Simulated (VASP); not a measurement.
A run of VASP 6.6.1:

The input INCAR:

```
PREC = Accurate
ENCUT = 500
EDIFF = 1E-7
ISMEAR = -1
SIGMA = 0.15
LREAL = False
LASPH = True
NELM = 120
ALGO = Normal
ISIF = 3
LWAVE = False
LCHARG = False
IBRION = 2
NSW = 80
EDIFFG = -0.03
GGA_COMPAT = False
NELMIN = 4
```

KPOINTS

```
regular mesh
0
Gamma
  12 12 12
```

POSCAR

```
NbH
1.0
   -1.6069640000      1.6069640000      1.9843010000
    1.6069640000     -1.6069640000      1.9843010000
    1.6069640000      1.6069640000     -1.9843010000
Nb H
1 1
Direct
    0.0000000000      0.0000000000      0.0000000000
    0.5000000000      0.5000000000      0.0000000000
```

Potentials or basis: VASP PAW LDA potentials, release 64 (Nb_sv, H).

The run is started by

```bash
$ cat potpaw_LDA.64/Nb_sv/POTCAR potpaw_LDA.64/H/POTCAR > POTCAR
$ mpirun -np 1 vasp_std > vasp.out
```

Hardware: 1 thread of AMD EPYC 9R45 96-Core Processor (Zen 5), with other jobs on the host.

**Question.** Estimate the wall time of this run.

**Answer.** Wall time 90 s on 1 thread of AMD EPYC 9R45 96-Core Processor (Zen 5) (shared host), peak memory 0.14 GiB. Counts: scf iterations 51, k points 163, ion steps 6.
